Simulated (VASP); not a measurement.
Input of a VASP 6.6.1 run:

File POSCAR:

```
HfO2
1.0
    3.7759360990      0.0000000000      0.0000000000
    0.0000000000      3.7759360990      0.0000000000
    0.0000000000      0.0000000000      4.6684483730
Hf O
2 4
Direct
    0.5000000000      0.5000000000      0.5000000000
    0.0000000000      0.0000000000      0.0000000000
    0.0000000000      0.5000000000      0.6961635346
    0.5000000000      0.0000000000      0.8038364654
    0.5000000000      0.0000000000      0.3038364654
    0.0000000000      0.5000000000      0.1961635346
```

INCAR.step1

```
  PREC = Accurate
  ENCUT = 520
  ISMEAR = 0
  SIGMA = 0.05
  LREAL = False
  LASPH = True
  NELM = 60
  NBANDS = 31
  GGA = PE
  ALGO = Normal
  EDIFF = 1E-4
  LWAVE = True
  LCHARG = False
```

The input INCAR.step2:

```
  PREC = Accurate
  ENCUT = 520
  EDIFF = 1E-6
  ISMEAR = 0
  SIGMA = 0.05
  LREAL = False
  LASPH = True
  NELM = 60
  ALGO = Normal
  ISIF = 2
  LWAVE = False
  LCHARG = False
  METAGGA = R2SCAN
  LMIXTAU = True
  NBANDS = 31
  ISTART = 1
```

The input KPOINTS:

```
regular mesh
0
Gamma
  8 8 6
```

Potentials or basis: VASP PAW PBE potentials, release 64 (Hf_pv, O).

Command:

```console
$ cat potpaw_PBE.64/Hf_pv/POTCAR potpaw_PBE.64/O/POTCAR > POTCAR
$ cp INCAR.step1 INCAR
$ mpirun -np 1 vasp_std > vasp.out
$ cp INCAR.step2 INCAR
$ mpirun -np 1 vasp_std > vasp.out
```

Q: What does it give for the pressure?

A: -5.8 GPa.

Q: What does it give for the band gap on the k mesh?

A: 2.84 eV (least direct gap 2.85 eV).

Q: Predict the largest force.

A: 0.216 eV/Å.

Forces on the atoms (eV/Å):
```
Hf   0.000  0.000  0.000
Hf   0.000  0.000  0.000
O    0.000  0.000  0.216
O    0.000  0.000 -0.216
O    0.000  0.000 -0.216
O    0.000  0.000  0.216
```

Caveat: the stress differs along the axes, from -28 to 39 GPa; the PAW data sets were made with another functional, which shifts forces and pressure a little; spin-orbit coupling is left out, which moves the levels of the heavy elements. A k mesh can miss the band edges.

Time and hardware: the r2SCAN single point behind this (6 atoms in its input) took 2.9 min on one MPI rank of Intel Xeon 6975P-C (Granite Rapids). The host was shared with other jobs, which can slow a run.
